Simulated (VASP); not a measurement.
# KBr (Cm) in VASP: single point with PBE

Aim: the single point of KBr with PBE.

Program: VASP 6.6.1. These are calculated values, not measurements. Logs are shortened: lines on timing, memory, paths and dates and some standing lists are left out, and cuts for length are marked.

## (1) The cell of the first run

The structure is monoclinic, space group Cm (No. 8). The conventional cell has a = 6.585 Å, b = 6.585 Å, c = 4.656 Å, α = 90.00°, β = 135.00°, γ = 90.00°. Within 3.9 Å of K (site symmetry m) lie 6 Br at 3.00 to 3.60 Å. Within 3.9 Å of Br (site symmetry m) lie 6 K at 3.00 to 3.60 Å.

## (2) Single point, PBE (atom 1 (K) moved by (-0.300, -0.150) A along y and z)

The input, INCAR:

```
PREC = Accurate
ENCUT = 520
EDIFF = 1E-6
ISMEAR = 0
SIGMA = 0.05
LREAL = False
LASPH = True
NELM = 100
ALGO = Normal
ISIF = 2
LWAVE = False
LCHARG = True
GGA = PE
LELF = True
LVHAR = True
NBANDS = 15
```

The input, KPOINTS:

```
Automatic mesh
0
Gamma
  6 6 6
```

The input, POSCAR:

```
KBr
1.0
    0.0000000000      3.2925000000      3.2925000000
    3.2925000000      0.0000000000      3.2925000000
    3.2925000000      3.2925000000      0.0000000000
K Br
1 1
Direct
   -0.0683371298      0.0227790433     -0.0227790433
    0.5000000000      0.5000000000      0.5000000000
```

Potentials or basis: VASP PAW PBE potentials, release 64 (K_sv, Br).

The run is started by

```bash
$ cat potpaw_PBE.64/K_sv/POTCAR potpaw_PBE.64/Br/POTCAR > POTCAR
$ mpirun -np 1 vasp_std > vasp.out
```

OUTCAR:

```text
PREC = Accurate
   ENCUT = 520
   EDIFF = 1E-6
   ISMEAR = 0
   LREAL = False
   LASPH = True
   NELM = 100
   ISIF = 2
   GGA = PE

 ion  position               nearest neighbor table
   1  0.932  0.023  0.977-   2 3.00   2 3.16
   2  0.500  0.500  0.500-   1 3.00   1 3.16

  LATTYP: Found a face centered cubic cell.
 ALAT       =     6.5850000000

  Lattice vectors:

 A1 = (   0.0000000000,   3.2925000000,   3.2925000000)
 A2 = (   3.2925000000,   0.0000000000,   3.2925000000)
 A3 = (   3.2925000000,   3.2925000000,   0.0000000000)

Analysis of symmetry for initial positions (statically):
=====================================================================
 Subroutine PRICEL returns:
 Original cell was already a primitive cell.

 Routine SETGRP: Setting up the symmetry group for a
 face centered cubic supercell.

 Subroutine GETGRP returns: Found  2 space group operations
 (whereof  2 operations were pure point group operations)
 out of a pool of 48 trial point group operations.

The static configuration has the point symmetry C_1h.

Analysis of symmetry for dynamics (positions and initial velocities):
=====================================================================
 Subroutine PRICEL returns:
 Original cell was already a primitive cell.

 Routine SETGRP: Setting up the symmetry group for a
 face centered cubic supercell.

 Subroutine GETGRP returns: Found  2 space group operations
 (whereof  2 operations were pure point group operations)
 out of a pool of 48 trial point group operations.

The dynamic configuration has the point symmetry C_1h.

 Subroutine INISYM returns: Found  2 space group operations
 (whereof  2 operations are pure point group operations),
 and found     1 'primitive' translations

----------------------------------------------------------------------------------------

                                     Primitive cell

  volume of cell :      71.3851

  direct lattice vectors                    reciprocal lattice vectors
     0.000000000  3.292500000  3.292500000    -0.151860289  0.151860289  0.151860289
     3.292500000  0.000000000  3.292500000     0.151860289 -0.151860289  0.151860289
     3.292500000  3.292500000  0.000000000     0.151860289  0.151860289 -0.151860289

  length of vectors
     4.656298154  4.656298154  4.656298154     0.263029735  0.263029735  0.263029735

  position of ions in fractional coordinates (direct lattice)
     0.931662870  0.022779043  0.977220957
     0.500000000  0.500000000  0.500000000

  ion indices of the primitive-cell ions
   primitive index   ion index
                 1           1
                 2           2

----------------------------------------------------------------------------------------

 KPOINTS: Automatic mesh

Automatic generation of k-mesh.
 Grid dimensions read from file:
 generate k-points for:    6    6    6

 Generating k-lattice:

  Cartesian coordinates                     Fractional coordinates (reciprocal lattice)
    -0.025310048  0.025310048  0.025310048     0.166666667  0.000000000  0.000000000
     0.025310048 -0.025310048  0.025310048     0.000000000  0.166666667  0.000000000
     0.025310048  0.025310048 -0.025310048     0.000000000  0.000000000  0.166666667

  Length of vectors
     0.043838289  0.043838289  0.043838289

  Shift w.r.t. Gamma in fractional coordinates (k-lattice)
     0.000000000  0.000000000  0.000000000

 Subroutine IBZKPT returns following result:
 ===========================================

 Found     68 irreducible k-points:

 Following reciprocal coordinates:
            Coordinates               Weight
  0.000000  0.000000  0.000000      1.000000
  0.166667  0.000000  0.000000      4.000000
  0.000000  0.166667  0.000000      4.000000
  0.333333  0.000000  0.000000      4.000000
  0.000000  0.333333  0.000000      4.000000
  0.500000  0.000000  0.000000      2.000000
[... 16 lines left out ...]
 -0.333333  0.166667  0.000000      4.000000
  0.000000 -0.333333  0.166667      4.000000
 [... further k-points ...]
   k-points           NKPTS =     68   k-points in BZ     NKDIM =     68   number of bands    NBANDS=     15
   number of dos      NEDOS =    301   number of ions     NIONS =      2
   total plane-waves  NPLWV =  46656
   dimension x,y,z NGX =    36 NGY =   36 NGZ =   36
   dimension x,y,z NGXF=    72 NGYF=   72 NGZF=   72
   ions per type =               1   1
   NGX,Y,Z   is equivalent  to a cutoff of  12.85, 12.85, 12.85 a.u.
   NGXF,Y,Z  is equivalent  to a cutoff of  25.71, 25.71, 25.71 a.u.
 SYSTEM =  unknown system
   PREC   = accura    normal or accurate (medium, high low for compatibility)
   ISTART =      0    job   : 0-new  1-cont  2-samecut
   ICHARG =      2    charge: 1-file 2-atom 10-const
   ISPIN  =      1    spin polarized calculation?
   LNONCOLLINEAR =      F non collinear calculations
   LSORBIT =      F    spin-orbit coupling
   LASPH  =      T    aspherical Exc in radial PAW
   ENCUT  =  520.0 eV  38.22 Ry    6.18 a.u.   8.66  8.66  8.66*2*pi/ulx,y,z
   NELM   =    100;   NELMIN=  2; NELMDL= -5     # of ELM steps
   EDIFF  = 0.1E-05   stopping-criterion for ELM
   LREAL  =      F    real-space projection
   EDIFFG = 0.1E-04   stopping-criterion for IOM
   NSW    =      0    number of steps for IOM
   IBRION =     -1    ionic relax: 0-MD 1-quasi-New 2-CG
   NFREE  =      0    steps in history (QN), initial steepest desc. (CG)
   ISIF   =      2    stress and relaxation
   ISYM   =      2    0-nonsym 1-usesym 2-fastsym
   POTIM  = 0.5000    time-step for ionic-motion
   TEBEG  =    0.0;   TEEND  =   0.0 temperature during run
   PSTRESS=    0.0 pullay stress
   NELECT =      16.0000    total number of electrons
   NUPDOWN=      -1.0000    fix difference up-down
   EMIN   =  10.00;   EMAX   =-10.00  energy-range for DOS
   EFERMI =   0.00;   METHOD = LEGACY
   ISMEAR =     0;   SIGMA  =   0.05  broadening in eV -4-tet -1-fermi 0-gaus
   EFERMI_NEDOS =   21; number of points for ismear=-14 and -15
   IALGO  =     38    algorithm
   IMIX   =      4    mixing-type and parameters
     AMIX     =   0.40;   BMIX     =  1.00
     AMIX_MAG =   1.60;   BMIX_MAG =  1.00
  volume/ion in A,a.u.               =      35.69       240.87
  Fermi-wavevector in a.u.,A,eV,Ry     =   0.994441  1.879221 13.454978  0.988913
  Thomas-Fermi vector in A             =   2.126392
   LORBIT       =      0    0 simple, 1 ext, 2 COOP (PROOUT), +10 PAW based schemes
   GGA     = PE    functional components
   LHFCALC =     F    Hartree Fock is set to
   AEXX    =    0.0000 exact exchange contribution
   IVDW    =     0    specifies the selected vdW correction
   LEPSILON=     F    determine dielectric tensor
   LRPA    =     F    only Hartree local field effects (RPA)
 non-spin polarized calculation
 Gauss-broadening in eV      SIGMA  =   0.05
  energy-cutoff  :      520.00
  volume of cell :       71.39
 maximum number of plane-waves:      1948
 NGX is ok and might be reduce to    36

 number of electron      15.9999998 magnetization

 Free energy of the ion-electron system (eV)
  ---------------------------------------------------
  ext. energy  EPLUGINS =         0.00000000
  ---------------------------------------------------
  free energy    TOTEN  =        -6.13396266 eV

  energy without entropy =       -6.13396266  energy(sigma->0) =       -6.13396266

 E-fermi :  -1.4626     XC(G=0):  -7.3828

 val. band max:       -1.7460524035   @ k =   0.0000   0.0000   0.0000
 cond. band min:       2.7340617601   @ k =   0.0000   0.0000   0.0000
 fundamental gap:      4.4801141636
 Fermi energy:        -1.4626223406

 k-point     1 :       0.0000    0.0000    0.0000
  band No.  band energies     occupation
      1     -29.4509      2.00000
      2     -14.0594      2.00000
      3     -12.9370      2.00000
      4     -12.9299      2.00000
      5     -12.9077      2.00000
      6      -1.7563      2.00000
      7      -1.7516      2.00000
      8      -1.7461      2.00000
      9       2.7341      0.00000
     10       5.8923      0.00000
     11       5.9975      0.00000
     12       6.0612      0.00000
     13       6.7867      0.00000
     14       6.9249      0.00000
     15       9.6873      0.00000

 k-point     2 :       0.1667    0.0000    0.0000
  band No.  band energies     occupation
      1     -29.4494      2.00000
      2     -14.1054      2.00000
      3     -12.9436      2.00000
      4     -12.9339      2.00000
      5     -12.8379      2.00000
      6      -2.1085      2.00000
      7      -1.8381      2.00000
      8      -1.8257      2.00000
      9       3.3876      0.00000
     10       5.8247      0.00000
     11       6.1930      0.00000
     12       6.2771      0.00000
     13       7.2086      0.00000
     14       7.3242      0.00000
     15      10.5273      0.00000

 k-point     3 :       0.0000    0.1667    0.0000
  band No.  band energies     occupation
      1     -29.4493      2.00000
      2     -14.1125      2.00000
      3     -12.9465      2.00000
      4     -12.9335      2.00000
      5     -12.8281      2.00000
      6      -2.1152      2.00000
      7      -1.8303      2.00000
      8      -1.8101      2.00000
      9       3.3871      0.00000
     10       5.6818      0.00000
     11       6.1992      0.00000
     12       6.2847      0.00000
     13       7.2415      0.00000
     14       7.4271      0.00000
     15      10.5804      0.00000
[... 343 lines left out ...]
 k-point    23 :      -0.3333    0.1667    0.0000
  band No.  band energies     occupation
      1     -29.4449      2.00000
      2     -14.1812      2.00000
      3     -12.9680      2.00000
      4     -12.9451      2.00000
      5     -12.7115      2.00000
      6      -2.7098      2.00000
      7      -2.1183      2.00000
      8      -2.0387      2.00000
      9       5.0421      0.00000
     10       6.0350      0.00000
     11       7.2183      0.00000
     12       7.4925      0.00000
     13       7.7853      0.00000
     14       9.0904      0.00000
     15       9.4396      0.00000

 k-point    24 :       0.0000   -0.3333    0.1667
  band No.  band energies     occupation
      1     -29.4447      2.00000
      2     -14.2009      2.00000
      3     -12.9632      2.00000
      4     -12.9495      2.00000
      5     -12.6916      2.00000
      6      -2.7055      2.00000
      7      -2.1124      2.00000
      8      -2.0105      2.00000
      9       4.9906      0.00000
     10       6.0001      0.00000
     11       7.1300      0.00000
     12       7.4207      0.00000
     13       7.7253      0.00000
     14       9.1589      0.00000
     15       9.6402      0.00000

 [... further k-points ...]
[... 5 lines left out ...]
  --------------------------------------------------------------------------------------
  -------------------------------------------------------------------------------------
  Total        0.3142263      1.2199889      0.5247623      0.0000000     -0.1217734      0.0000000
  in kB        7.0525439     27.3816183     11.7778460      0.0000000     -2.7331005      0.0000000
  external PRESSURE =      15.4040027 kB  Pullay stress =       0.0000000 kB

 VOLUME and BASIS-vectors are now :
 -----------------------------------------------------------------------------
  energy-cutoff  :      520.00
  volume of cell :       71.39
      direct lattice vectors                 reciprocal lattice vectors
     0.000000000  3.292500000  3.292500000    -0.151860289  0.151860289  0.151860289
     3.292500000  0.000000000  3.292500000     0.151860289 -0.151860289  0.151860289
     3.292500000  3.292500000  0.000000000     0.151860289  0.151860289 -0.151860289

 POSITION                                       TOTAL-FORCE (eV/Angst)
 -----------------------------------------------------------------------------------
      3.29250      6.28500      3.14250         0.000000      0.478899      0.176736
      3.29250      3.29250      3.29250         0.000000     -0.478899     -0.176736
 -----------------------------------------------------------------------------------
    total drift:                               -0.000000      0.000166      0.000116

  FREE ENERGIE OF THE ION-ELECTRON SYSTEM (eV)
  ---------------------------------------------------
  free  energy   TOTEN  =        -6.1339626574 eV

  energy  without entropy=       -6.1339626574  energy(sigma->0) =       -6.13396266
```

It took 1.8 min on 1 thread of Intel Xeon Platinum 8375C at 2.90GHz (Ice Lake), shared host; peak memory 0.24 GiB.

Results:

| Property | Result |
| --- | --- |
| Free energy | -6.1340 eV |
| Pressure | 1.5 GPa |
| Largest force | 0.510 eV/Å |
| Band gap on the k mesh | 4.48 eV |

Forces on the atoms (eV/Å):
```
K    0.000  0.479  0.177
Br   0.000 -0.479 -0.177
```

Stress tensor (GPa, compression positive):
```
 0.71  0.00  0.00
 0.00  2.74 -0.27
 0.00 -0.27  1.18
```

Levels at points of the mesh, in eV from the valence-band top:
```tsv
k point	band 6	band 7	band 8	band 9	band 10	band 11
(0.00, 0.00, 0.00)	-0.01	-0.01	0.00	4.48	7.64	7.74
(0.50, 0.00, 0.00)	-1.16	-0.32	-0.30	6.62	8.29	9.48
(0.00, 0.50, 0.00)	-1.15	-0.30	-0.27	6.57	8.14	9.48
(0.50, 0.50, 0.00)	-0.79	-0.30	-0.25	6.00	7.21	9.19
(0.00, 0.50, 0.50)	-0.79	-0.30	-0.26	6.03	7.19	9.46
(0.50, 0.00, 0.50)	-0.76	-0.27	-0.26	5.93	7.24	8.71
```

Caveat: the cell differs from its parent crystal (atom 1 (K) moved by (-0.300, -0.150) A along y and z).
